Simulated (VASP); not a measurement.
# MgI2 in VASP: a series of runs

Aim: see how the results for MgI2 move with the level of theory and the settings. Levels: PBE, r2SCAN. Tasks: single point.

All numbers are computed with VASP 6.6.1; they aren't measurements. Logs are shortened: lines on timing, memory, paths and dates and some standing lists are left out, and cuts for length are marked.

## (1) The cell of the first run

The cell holds a slab with vacuum, 3 atoms: a = 4.086 Å, b = 4.086 Å, c = 30.908 Å, α = 90.00°, β = 90.00°, γ = 120.00°.

## (2) Single point, PBE

The input, INCAR:

```
SYSTEM = MgI2
PREC = Accurate
ENCUT = 520
EDIFF = 1E-6
ISMEAR = 0
SIGMA = 0.01
LREAL = .False.
LASPH = .True.
NELM = 100
ALGO = Normal
ISIF = 2
LWAVE = .False.
LCHARG = .False.
LDIPOL = .True.
IDIPOL = 3
DIPOL = 0.5 0.5 0.291
GGA = PE
NBANDS = 15
```

The input, KPOINTS:

```
Automatic mesh
0
Gamma
  12 12 1
  0 0 0
```

The input, POSCAR:

```
MgI2
1.0
    4.0860535019      0.0000000000      0.0000000000
   -2.0430267510      3.5386261339      0.0000000000
    0.0000000000      0.0000000000     30.9076676032
Mg I
1 2
Direct
    0.3333333333      0.6666666667      0.2911898793
    0.6666666667      0.3333333333      0.3507495992
    0.6666666667      0.3333333333      0.2316301595
```

Potentials or basis: VASP PAW PBE potentials, release 64 (Mg, I).

The run is started by

```
$ cat potpaw_PBE.64/Mg/POTCAR potpaw_PBE.64/I/POTCAR > POTCAR
$ mpirun -np 1 vasp_std > vasp.out
```

OUTCAR:

```text
SYSTEM = MgI2
   PREC = Accurate
   ENCUT = 520
   EDIFF = 1E-6
   ISMEAR = 0
   LREAL = .False.
   LASPH = .True.
   NELM = 100
   ISIF = 2
   GGA = PE

 ion  position               nearest neighbor table
   1  0.333  0.667  0.291-   3 2.99   3 2.99   3 2.99   2 2.99   2 2.99   2 2.99
   2  0.667  0.333  0.351-   1 2.99   1 2.99   1 2.99
   3  0.667  0.333  0.232-   1 2.99   1 2.99   1 2.99

  LATTYP: Found a hexagonal cell.
 ALAT       =     4.0860535019
 C/A-ratio  =     7.5641857330

  Lattice vectors:

 A1 = (   4.0860535019,   0.0000000000,   0.0000000000)
 A2 = (  -2.0430267510,   3.5386261339,   0.0000000000)
 A3 = (   0.0000000000,   0.0000000000,  30.9076676032)

Analysis of symmetry for initial positions (statically):
=====================================================================
 Subroutine PRICEL returns:
 Original cell was already a primitive cell.

 Routine SETGRP: Setting up the symmetry group for a
 hexagonal supercell.

 Subroutine GETGRP returns: Found 12 space group operations
 (whereof  6 operations were pure point group operations)
 out of a pool of 24 trial point group operations.

The static configuration has the point symmetry C_3v.
 The point group associated with its full space group is D_3h.

Analysis of symmetry for dynamics (positions and initial velocities):
=====================================================================
 Subroutine PRICEL returns:
 Original cell was already a primitive cell.

 Routine SETGRP: Setting up the symmetry group for a
 hexagonal supercell.

 Subroutine GETGRP returns: Found 12 space group operations
 (whereof  6 operations were pure point group operations)
 out of a pool of 24 trial point group operations.

The dynamic configuration has the point symmetry C_3v.
 The point group associated with its full space group is D_3h.

 Subroutine INISYM returns: Found 12 space group operations
 (whereof  6 operations are pure point group operations),
 and found     1 'primitive' translations

----------------------------------------------------------------------------------------

                                     Primitive cell

  volume of cell :     446.8945

  direct lattice vectors                    reciprocal lattice vectors
     4.086053502  0.000000000  0.000000000     0.244734926  0.141297775  0.000000000
    -2.043026751  3.538626134  0.000000000     0.000000000  0.282595550  0.000000000
     0.000000000  0.000000000 30.907667603     0.000000000  0.000000000  0.032354431

  length of vectors
     4.086053502  4.086053502 30.907667603     0.282595550  0.282595550  0.032354431

  position of ions in fractional coordinates (direct lattice)
     0.333333333  0.666666667  0.291189879
     0.666666667  0.333333333  0.350749599
     0.666666667  0.333333333  0.231630159

  ion indices of the primitive-cell ions
   primitive index   ion index
                 1           1
                 2           2
                 3           3

----------------------------------------------------------------------------------------

 KPOINTS: Automatic mesh

Automatic generation of k-mesh.
 Grid dimensions read from file:
 generate k-points for:   12   12    1

 Generating k-lattice:

  Cartesian coordinates                     Fractional coordinates (reciprocal lattice)
     0.020394577  0.011774815  0.000000000     0.083333333 -0.000000000  0.000000000
     0.000000000  0.023549629  0.000000000     0.000000000  0.083333333  0.000000000
     0.000000000  0.000000000  0.032354431     0.000000000  0.000000000  1.000000000

  Length of vectors
     0.023549629  0.023549629  0.032354431

  Shift w.r.t. Gamma in fractional coordinates (k-lattice)
     0.000000000  0.000000000  0.000000000

 Subroutine IBZKPT returns following result:
 ===========================================

 Found     19 irreducible k-points:

 Following reciprocal coordinates:
            Coordinates               Weight
  0.000000  0.000000  0.000000      1.000000
  0.083333  0.000000  0.000000      6.000000
  0.166667  0.000000  0.000000      6.000000
  0.250000  0.000000  0.000000      6.000000
  0.333333 -0.000000  0.000000      6.000000
  0.416667 -0.000000  0.000000      6.000000
[... 11 lines left out ...]
  0.333333  0.250000  0.000000     12.000000
  0.333333  0.333333  0.000000      2.000000
   k-points           NKPTS =     19   k-points in BZ     NKDIM =     19   number of bands    NBANDS=     15
   number of dos      NEDOS =    301   number of ions     NIONS =      3
   total plane-waves  NPLWV = 216000
   dimension x,y,z NGX =    30 NGY =   30 NGZ =  240
   dimension x,y,z NGXF=    60 NGYF=   60 NGZF=  480
   ions per type =               1   2
   NGX,Y,Z   is equivalent  to a cutoff of  12.21, 12.21, 12.91 a.u.
   NGXF,Y,Z  is equivalent  to a cutoff of  24.41, 24.41, 25.82 a.u.
 SYSTEM =  MgI2
   PREC   = accura    normal or accurate (medium, high low for compatibility)
   ISTART =      0    job   : 0-new  1-cont  2-samecut
   ICHARG =      2    charge: 1-file 2-atom 10-const
   ISPIN  =      1    spin polarized calculation?
   LNONCOLLINEAR =      F non collinear calculations
   LSORBIT =      F    spin-orbit coupling
   LASPH  =      T    aspherical Exc in radial PAW
   ENCUT  =  520.0 eV  38.22 Ry    6.18 a.u.   7.60  7.60 57.47*2*pi/ulx,y,z
   NELM   =    100;   NELMIN=  2; NELMDL= -5     # of ELM steps
   EDIFF  = 0.1E-05   stopping-criterion for ELM
   LREAL  =      F    real-space projection
   EDIFFG = 0.1E-04   stopping-criterion for IOM
   NSW    =      0    number of steps for IOM
   IBRION =     -1    ionic relax: 0-MD 1-quasi-New 2-CG
   NFREE  =      0    steps in history (QN), initial steepest desc. (CG)
   ISIF   =      2    stress and relaxation
   ISYM   =      2    0-nonsym 1-usesym 2-fastsym
   POTIM  = 0.5000    time-step for ionic-motion
   TEBEG  =    0.0;   TEEND  =   0.0 temperature during run
   PSTRESS=    0.0 pullay stress
   NELECT =      16.0000    total number of electrons
   NUPDOWN=      -1.0000    fix difference up-down
   EMIN   =  10.00;   EMAX   =-10.00  energy-range for DOS
   EFERMI =   0.00;   METHOD = LEGACY
   ISMEAR =     0;   SIGMA  =   0.01  broadening in eV -4-tet -1-fermi 0-gaus
   EFERMI_NEDOS =   21; number of points for ismear=-14 and -15
   IALGO  =     38    algorithm
   IMIX   =      4    mixing-type and parameters
     AMIX     =   0.40;   BMIX     =  1.00
     AMIX_MAG =   1.60;   BMIX_MAG =  1.00
  volume/ion in A,a.u.               =     148.96      1005.26
  Fermi-wavevector in a.u.,A,eV,Ry     =   0.539568  1.019636  3.961119  0.291134
  Thomas-Fermi vector in A             =   1.566308
   LORBIT       =      0    0 simple, 1 ext, 2 COOP (PROOUT), +10 PAW based schemes
   GGA     = PE    functional components
   LHFCALC =     F    Hartree Fock is set to
   AEXX    =    0.0000 exact exchange contribution
   IVDW    =     0    specifies the selected vdW correction
   LEPSILON=     F    determine dielectric tensor
   LRPA    =     F    only Hartree local field effects (RPA)
 non-spin polarized calculation
 Gauss-broadening in eV      SIGMA  =   0.01
  energy-cutoff  :      520.00
  volume of cell :      446.89
 maximum number of plane-waves:     12109
   NGX = 15   NGY = 15   NGZ =115

 dipolmoment           0.000000      0.000000     -0.000003 electrons x Angstroem

 number of electron      15.9999998 magnetization

 dipolmoment           0.000000      0.000000      0.000002 electrons x Angstroem

 Free energy of the ion-electron system (eV)
  ---------------------------------------------------
  ext. energy  EPLUGINS =         0.00000000
  ---------------------------------------------------
  free energy    TOTEN  =        -7.25549316 eV

  energy without entropy =       -7.25549316  energy(sigma->0) =       -7.25549316

 E-fermi :  -4.0479     XC(G=0):  -2.2157

 val. band max:       -4.1080391088   @ k =   0.0000   0.0000   0.0000
 cond. band min:      -1.1421616235   @ k =   0.5000   0.0000   0.0000
 fundamental gap:      2.9658774853
 Fermi energy:        -4.0479271539

 k-point     1 :       0.0000    0.0000    0.0000
  band No.  band energies     occupation
      1     -16.2730      2.00000
      2     -15.8016      2.00000
      3      -7.7044      2.00000
      4      -5.1949      2.00000
      5      -4.5676      2.00000
      6      -4.5676      2.00000
      7      -4.1080      2.00000
      8      -4.1080      2.00000
      9      -1.0580      0.00000
     10       1.0077      0.00000
     11       1.4283      0.00000
     12       1.8813      0.00000
     13       2.0587      0.00000
     14       2.4020      0.00000
     15       2.4640      0.00000

 k-point     2 :       0.0833    0.0000    0.0000
  band No.  band energies     occupation
      1     -16.2394      2.00000
      2     -15.7719      2.00000
      3      -7.6622      2.00000
      4      -5.1607      2.00000
      5      -4.9111      2.00000
      6      -4.6308      2.00000
      7      -4.3859      2.00000
      8      -4.1621      2.00000
      9      -0.7898      0.00000
     10       1.2596      0.00000
     11       1.4760      0.00000
     12       2.0062      0.00000
     13       2.0608      0.00000
     14       2.1608      0.00000
     15       2.5466      0.00000
[... 275 lines left out ...]
      3      -7.5395      2.00000
      4      -6.6256      2.00000
      5      -6.5980      2.00000
      6      -6.4969      2.00000
      7      -5.8173      2.00000
      8      -4.4827      2.00000
      9      -0.6679      0.00000
     10       0.1917      0.00000
     11       2.7726      0.00000
     12       2.8630      0.00000
     13       3.5146      0.00000
     14       3.8129      0.00000
     15       4.1696      0.00000

 k-point    19 :       0.3333    0.3333    0.0000
  band No.  band energies     occupation
      1     -15.6245      2.00000
      2     -15.2382      2.00000
      3      -7.3889      2.00000
      4      -6.8959      2.00000
      5      -6.5106      2.00000
      6      -6.4364      2.00000
      7      -6.1268      2.00000
      8      -4.4579      2.00000
      9      -0.5301      0.00000
     10      -0.0460      0.00000
     11       3.1294      0.00000
     12       3.3090      0.00000
     13       3.7263      0.00000
     14       3.9548      0.00000
     15       3.9618      0.00000

------------------------ aborting loop because EDIFF is reached ----------------------------------------

 vacuum level on the upper side and lower side of the slab       (xc-potential included)        -0.008        -0.008

  FORCE on cell =-STRESS in cart. coord.  units (eV):
  Direction    XX          YY          ZZ          XY          YZ          ZX
  --------------------------------------------------------------------------------------
  -------------------------------------------------------------------------------------
  Total        0.1687711      0.1687711      0.2044322     -0.0000000     -0.0000000     -0.0000000
  in kB        0.6050674      0.6050674      0.7329171     -0.0000000     -0.0000000     -0.0000000
  external PRESSURE =       0.6476840 kB  Pullay stress =       0.0000000 kB

 VOLUME and BASIS-vectors are now :
 -----------------------------------------------------------------------------
  energy-cutoff  :      520.00
  volume of cell :      446.89
      direct lattice vectors                 reciprocal lattice vectors
     4.086053502  0.000000000  0.000000000     0.244734926  0.141297775  0.000000000
    -2.043026751  3.538626134  0.000000000     0.000000000  0.282595550  0.000000000
     0.000000000  0.000000000 30.907667603     0.000000000  0.000000000  0.032354431

 POSITION                                       TOTAL-FORCE (eV/Angst)
 -----------------------------------------------------------------------------------
     -0.00000      2.35908      9.00000        -0.000000      0.000000      0.000000
      2.04303      1.17954     10.84085         0.000000     -0.000000      0.056069
      2.04303      1.17954      7.15915         0.000000     -0.000000     -0.056069
 -----------------------------------------------------------------------------------
    total drift:                                0.000000     -0.000000      0.000024

  FREE ENERGIE OF THE ION-ELECTRON SYSTEM (eV)
  ---------------------------------------------------
  free  energy   TOTEN  =        -7.2554931641 eV

  energy  without entropy=       -7.2554931641  energy(sigma->0) =       -7.25549316

 vacuum level on the upper side and lower side of the slab         2.001         2.001
```

Wall time 1.7 min (1 thread of Oxide Virtual Turin-like, shared host); peak memory 0.54 GiB.

What came out:

```yaml
Free_energy: -7.2555 eV
Largest_force: 0.056 eV/Å
Band_gap_on_the_k_mesh: 2.97 eV (least direct gap 3.05 eV)
```

Forces in eV/Å, atoms in the order of the input:
```
Mg   0.000  0.000  0.000
I    0.000  0.000  0.056
I    0.000  0.000 -0.056
```

Levels at points of the mesh, in eV from the valence-band top:
```tsv
k point	band 6	band 7	band 8	band 9	band 10	band 11
(0.00, 0.00, 0.00)	-0.46	0.00	0.00	3.05	5.12	5.54
(0.50, 0.00, 0.00)	-1.24	-0.69	-0.44	2.97	3.74	5.48
```

Caveat: spin-orbit coupling is left out, which moves the levels of the heavy elements.

## (3) Single point, r2SCAN

POSCAR is that of step 2.

The input, INCAR.step1:

```
  PREC = Accurate
  ENCUT = 520
  ISMEAR = 0
  SIGMA = 0.01
  LREAL = F
  LASPH = T
  NELM = 100
  LDIPOL = T
  IDIPOL = 3
  DIPOL = 0.5 0.5 0.291
  NBANDS = 15
  GGA = PE
  ALGO = Normal
  EDIFF = 1E-4
  LWAVE = T
  LCHARG = F
```

The input, INCAR.step2:

```
  PREC = Accurate
  ENCUT = 520
  EDIFF = 1E-6
  ISMEAR = 0
  SIGMA = 0.01
  LREAL = F
  LASPH = T
  NELM = 100
  ALGO = Normal
  ISIF = 2
  LWAVE = F
  LCHARG = T
  LDIPOL = T
  IDIPOL = 3
  DIPOL = 0.5 0.5 0.291
  METAGGA = R2SCAN
  LMIXTAU = T
  LELF = T
  LVHAR = T
  LVACPOTAV = T
  NBANDS = 15
  ISTART = 1
```

The input, KPOINTS:

```
Automatic mesh
0
Gamma
  12 12 1
```

Potentials or basis: VASP PAW PBE potentials, release 64 (Mg, I).

The run is started by

```
$ cat potpaw_PBE.64/Mg/POTCAR potpaw_PBE.64/I/POTCAR > POTCAR
$ cp INCAR.step1 INCAR
$ mpirun -np 1 vasp_std > vasp.out
$ cp INCAR.step2 INCAR
$ mpirun -np 1 vasp_std > vasp.out
```

It took 7.4 min on 1 thread of Oxide Virtual Turin-like, shared host; peak memory 0.59 GiB.

The run converged. Its results:

| Item | Value |
| --- | --- |
| Free energy | -56.3631 eV |
| Largest force | 0.017 eV/Å |
| Band gap on the k mesh | 3.53 eV (least direct gap 3.76 eV) |
| Ionisation potential of the upper face | 6.44 eV |

Forces on the atoms (eV/Å):
```
Mg   0.000  0.000  0.000
I    0.000  0.000 -0.017
I    0.000  0.000  0.017
```

Levels at points of the mesh, in eV from the valence-band top:
```
           k point  band 4  band 5  band 6  band 7  band 8  band 9  band 10  band 11  band 12  band 13
(0.00, 0.00, 0.00)   -1.11   -0.48   -0.48    0.00    0.00    3.76     5.94     6.25     6.57     6.58
(0.50, 0.00, 0.00)   -2.92   -2.61   -1.28   -0.72   -0.45    3.53     4.26     6.09     7.41     7.57
```

Caveat: the PAW data sets were made with another functional, which shifts forces and pressure a little; spin-orbit coupling is left out, which moves the levels of the heavy elements.
